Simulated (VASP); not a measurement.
Wanted: the native input for a VASP 6.6.1 run.

```
Task                   : single point
Functional             : PBEsol
Potentials or basis    : VASP PAW PBE potentials, release 64 (Mo_sv)
Cutoff                 : 500 eV
k mesh                 : 18 × 18 × 18
Occupations            : gaussian, width 0.1 eV
Spin                   : no spin polarisation
Dipole correction      : no
Further INCAR settings : ALGO = Normal; EDIFF = 1e-06; NBANDS = 13
```

The structure of Mo lies in POSCAR:

```
Mo
1.0
   -1.5646624486      1.5646624486      1.5646624486
    1.5646624486     -1.5646624486      1.5646624486
    1.5646624486      1.5646624486     -1.5646624486
Mo
1
Direct
    0.0000000000      0.0000000000      0.0000000000
```

One way to write it, as run:

INCAR

```
  PREC = Accurate
  ENCUT = 500
  EDIFF = 1E-6
  ISMEAR = 0
  SIGMA = 0.1
  LREAL = False
  LASPH = True
  NELM = 120
  ALGO = Normal
  ISIF = 2
  LWAVE = False
  LCHARG = True
  GGA = PS
  LELF = True
  LVHAR = True
  NBANDS = 13
  GGA_COMPAT = False
```

KPOINTS

```
Automatic mesh
0
Gamma
  18 18 18
```

Potentials or basis: VASP PAW PBE potentials, release 64 (Mo_sv).

The run is started by

```bash
$ cat potpaw_PBE.64/Mo_sv/POTCAR > POTCAR
$ mpirun -np 1 vasp_std > vasp.out
```

It gave:

The pressure is 0.6 GPa and the band gap on the k mesh is zero (bands 7 and 8 overlap by 5.53 eV).

Caveat: the PAW data sets were made with another functional, which shifts forces and pressure a little.

It took 28 s on 1 thread of Intel(R) Xeon(R) Processor (Emerald Rapids), on a shared host, peak memory 0.15 GiB.
